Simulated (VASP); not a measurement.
# PbO (Pm-3m) in VASP: single point with r2SCAN+rVV10

Aim: the single point of PbO with r2SCAN+rVV10.

Program: VASP 6.6.1. These are calculated values, not measurements. Logs are shortened: lines on timing, memory, paths and dates and some standing lists are left out, and cuts for length are marked.

### 1 The cell of the first run

Symmetry: Pm-3m, No. 221, cubic system. The conventional cell has a = 3.164 Å, b = 3.164 Å, c = 3.164 Å, α = 90.00°, β = 90.00°, γ = 90.00°. Pb (site symmetry m-3m) has 8 O at 2.74 Å and 6 Pb at 3.16 Å within 3.6 Å. Within 3.6 Å of O (site symmetry m-3m) lie 8 Pb at 2.74 Å and 6 O at 3.16 Å.

### 2 Single point, r2SCAN+rVV10

POSCAR reads:

```
PbO
1.0
    3.1635152238      0.0000000000      0.0000000000
    0.0000000000      3.1635152238      0.0000000000
    0.0000000000      0.0000000000      3.1635152238
Pb O
1 1
Direct
    0.0000000000      0.0000000000      0.0000000000
    0.5000000000      0.5000000000      0.5000000000
```

INCAR.step1 reads:

```
SYSTEM = PbO
PREC = Accurate ; ENCUT = 660
ISMEAR = -1 ; SIGMA = 0.03
LREAL = .FALSE. ; LASPH = .TRUE.
NELM = 120 ; NBANDS = 17
GGA = PE ; ALGO = Normal
EDIFF = 1E-5 ; LWAVE = .TRUE.
LCHARG = .FALSE. ; GGA_COMPAT = .FALSE.
```

INCAR.step2 reads:

```
SYSTEM = PbO
PREC = Accurate ; ENCUT = 660
EDIFF = 1E-6 ; ISMEAR = -1
SIGMA = 0.03 ; LREAL = .FALSE.
LASPH = .TRUE. ; NELM = 120
ALGO = Normal ; ISIF = 2
LWAVE = .FALSE. ; LCHARG = .FALSE.
METAGGA = R2SCAN ; LMIXTAU = .TRUE.
LUSE_VDW = .TRUE. ; IVDW_NL = 2
BPARAM = 11.95 ; CPARAM = 0.0093
NBANDS = 17 ; ISTART = 1
GGA_COMPAT = .FALSE.
```

KPOINTS reads:

```
regular mesh
0
G
  10 10 10
  0 0 0
```

Potentials or basis: VASP PAW PBE potentials, release 64 (Pb_d, O).

Command:

```console
$ cat potpaw_PBE.64/Pb_d/POTCAR potpaw_PBE.64/O/POTCAR > POTCAR
$ cp INCAR.step1 INCAR
$ mpirun -np 1 vasp_std > vasp.out
$ cp INCAR.step2 INCAR
$ mpirun -np 1 vasp_std > vasp.out
```

OUTCAR:

```text
SYSTEM = PbO
   PREC = Accurate
   ENCUT = 660
   EDIFF = 1E-6
   ISMEAR = -1
   LREAL = .FALSE.
   LASPH = .TRUE.
   NELM = 120
   ISIF = 2
   METAGGA = R2SCAN
   IVDW_NL = 2
   BPARAM = 11.95
   ISTART = 1

 ion  position               nearest neighbor table
   1  0.000  0.000  0.000-   2 2.74   2 2.74   2 2.74   2 2.74   2 2.74   2 2.74   2 2.74   2 2.74

   2  0.500  0.500  0.500-   1 2.74   1 2.74   1 2.74   1 2.74   1 2.74   1 2.74   1 2.74   1 2.74

  LATTYP: Found a simple cubic cell.
 ALAT       =     3.1635152238

  Lattice vectors:

 A1 = (   3.1635152238,   0.0000000000,   0.0000000000)
 A2 = (   0.0000000000,   3.1635152238,   0.0000000000)
 A3 = (   0.0000000000,   0.0000000000,   3.1635152238)

Analysis of symmetry for initial positions (statically):
=====================================================================
 Subroutine PRICEL returns:
 Original cell was already a primitive cell.

 Routine SETGRP: Setting up the symmetry group for a
 simple cubic supercell.

 Subroutine GETGRP returns: Found 48 space group operations
 (whereof 48 operations were pure point group operations)
 out of a pool of 48 trial point group operations.

The static configuration has the point symmetry O_h .

Analysis of symmetry for dynamics (positions and initial velocities):
=====================================================================
 Subroutine PRICEL returns:
 Original cell was already a primitive cell.

 Routine SETGRP: Setting up the symmetry group for a
 simple cubic supercell.

 Subroutine GETGRP returns: Found 48 space group operations
 (whereof 48 operations were pure point group operations)
 out of a pool of 48 trial point group operations.

The dynamic configuration has the point symmetry O_h .

 Subroutine INISYM returns: Found 48 space group operations
 (whereof 48 operations are pure point group operations),
 and found     1 'primitive' translations

----------------------------------------------------------------------------------------

                                     Primitive cell

  volume of cell :      31.6599

  direct lattice vectors                    reciprocal lattice vectors
     3.163515224  0.000000000  0.000000000     0.316104058  0.000000000  0.000000000
     0.000000000  3.163515224  0.000000000     0.000000000  0.316104058  0.000000000
     0.000000000  0.000000000  3.163515224     0.000000000  0.000000000  0.316104058

  length of vectors
     3.163515224  3.163515224  3.163515224     0.316104058  0.316104058  0.316104058
[... 81 lines left out ...]
   EDIFF  = 0.1E-05   stopping-criterion for ELM
   LREAL  =      F    real-space projection
   EDIFFG = 0.1E-04   stopping-criterion for IOM
   NSW    =      0    number of steps for IOM
   IBRION =     -1    ionic relax: 0-MD 1-quasi-New 2-CG
   NFREE  =      0    steps in history (QN), initial steepest desc. (CG)
   ISIF   =      2    stress and relaxation
   ISYM   =      2    0-nonsym 1-usesym 2-fastsym
   POTIM  = 0.5000    time-step for ionic-motion
   TEBEG  =    0.0;   TEEND  =   0.0 temperature during run
   PSTRESS=    0.0 pullay stress
   NELECT =      20.0000    total number of electrons
   NUPDOWN=      -1.0000    fix difference up-down
   EMIN   =  10.00;   EMAX   =-10.00  energy-range for DOS
   EFERMI =   0.00;   METHOD = LEGACY
   ISMEAR =    -1;   SIGMA  =   0.03  broadening in eV -4-tet -1-fermi 0-gaus
   EFERMI_NEDOS =   21; number of points for ismear=-14 and -15
   IALGO  =     38    algorithm
   IMIX   =      4    mixing-type and parameters
     AMIX     =   0.40;   BMIX     =  1.00
     AMIX_MAG =   1.60;   BMIX_MAG =  1.00
  volume/ion in A,a.u.               =      15.83       106.83
  Fermi-wavevector in a.u.,A,eV,Ry     =   1.404693  2.654486 26.846523  1.973164
  Thomas-Fermi vector in A             =   2.527229
   LORBIT       =      0    0 simple, 1 ext, 2 COOP (PROOUT), +10 PAW based schemes
   METAGGA = R2SCAN    functional components
   LHFCALC =     F    Hartree Fock is set to
   AEXX    =    0.0000 exact exchange contribution
   IVDW_NL    =     2    kernel type
   BPARAM     =11.9500
   IVDW    =     0    specifies the selected vdW correction
   LEPSILON=     F    determine dielectric tensor
   LRPA    =     F    only Hartree local field effects (RPA)
 non-spin polarized calculation
  energy-cutoff  :      660.00
  volume of cell :       31.66
 maximum number of plane-waves:      1246
 NGX is ok and might be reduce to    28

 number of electron      19.9999998 magnetization

 Free energy of the ion-electron system (eV)
  ---------------------------------------------------
  ext. energy  EPLUGINS =         0.00000000
  ---------------------------------------------------
  free energy    TOTEN  =       -63.17727373 eV

  energy without entropy =      -63.17722837  energy(sigma->0) =      -63.17725105

 E-fermi :   7.5139     XC(G=0): -12.0798

 val. band max:        7.3594103672   @ k =   0.5000   0.1000   0.0000
 cond. band min:       7.6262975688   @ k =   0.5000   0.0000   0.0000
 fundamental gap:      0.2668872016
 Fermi energy:         7.5139308668

 k-point     1 :       0.0000    0.0000    0.0000
  band No.  band energies     occupation
      1     -11.1163      2.00000
      2     -10.2609      2.00000
      3     -10.2609      2.00000
      4      -9.5149      2.00000
      5      -9.5149      2.00000
      6      -9.5149      2.00000
[... 457 lines left out ...]
      4      -9.6697      2.00000
      5      -9.5526      2.00000
      6      -9.5165      2.00000
[... 9 lines left out ...]
     16      23.6478      0.00000
     17      24.4589      0.00000

 [... further k-points ...]

------------------------ aborting loop because EDIFF is reached ----------------------------------------

  FORCE on cell =-STRESS in cart. coord.  units (eV):
  Direction    XX          YY          ZZ          XY          YZ          ZX
  --------------------------------------------------------------------------------------
  -------------------------------------------------------------------------------------
  Total        0.0898915      0.0898915      0.0898915      0.0000000     -0.0000000      0.0000000
  in kB        4.5490369      4.5490369      4.5490369      0.0000000     -0.0000000      0.0000000
  external PRESSURE =       4.5490369 kB  Pullay stress =       0.0000000 kB

 VOLUME and BASIS-vectors are now :
 -----------------------------------------------------------------------------
  energy-cutoff  :      660.00
  volume of cell :       31.66
      direct lattice vectors                 reciprocal lattice vectors
     3.163515224  0.000000000  0.000000000     0.316104058  0.000000000  0.000000000
     0.000000000  3.163515224  0.000000000     0.000000000  0.316104058  0.000000000
     0.000000000  0.000000000  3.163515224     0.000000000  0.000000000  0.316104058

 POSITION                                       TOTAL-FORCE (eV/Angst)
 -----------------------------------------------------------------------------------
      0.00000      0.00000      0.00000         0.000000      0.000000      0.000000
      1.58176      1.58176      1.58176         0.000000      0.000000      0.000000
 -----------------------------------------------------------------------------------
    total drift:                               -0.000000      0.000000      0.000000

  FREE ENERGIE OF THE ION-ELECTRON SYSTEM (eV)
  ---------------------------------------------------
  free  energy   TOTEN  =       -63.1772737347 eV

  energy  without entropy=      -63.1772283710  energy(sigma->0) =      -63.17725105
```

It took 2.8 min on 1 thread of Intel Xeon (Emerald Rapids), shared host; peak memory 0.29 GiB.

Results:

| Property | Result |
| --- | --- |
| Free energy | -63.1773 eV |
| Pressure | 0.5 GPa |
| Band gap on the k mesh | 0.27 eV (least direct gap 0.52 eV) |

Levels at points of the mesh, in eV from the valence-band top:
| k point | band 6 | band 7 | band 8 | band 9 | band 10 | band 11 | band 12 | band 13 | band 14 | band 15 |
| --- | --- | --- | --- | --- | --- | --- | --- | --- | --- | --- |
| (0.00, 0.00, 0.00) | -16.87 | -8.66 | -2.06 | -2.06 | -2.06 | 9.20 | 9.20 | 9.20 | 10.38 | 10.38 |
| (0.50, 0.00, 0.00) | -16.86 | -9.49 | -1.21 | -1.21 | -0.25 | 0.27 | 8.29 | 8.29 | 11.66 | 14.10 |
| (0.50, 0.50, 0.00) | -16.15 | -6.10 | -4.89 | -4.89 | -1.22 | 4.26 | 4.26 | 10.54 | 11.34 | 17.16 |
| (0.50, 0.50, 0.50) | -16.70 | -3.40 | -2.51 | -2.51 | -2.51 | 0.89 | 0.89 | 0.89 | 14.32 | 14.32 |

Caveat: the structure was generated, so it needn't be the stable form of PbO; the PAW data sets were made with another functional, which shifts forces and pressure a little; spin-orbit coupling is left out, which moves the levels of the heavy elements.
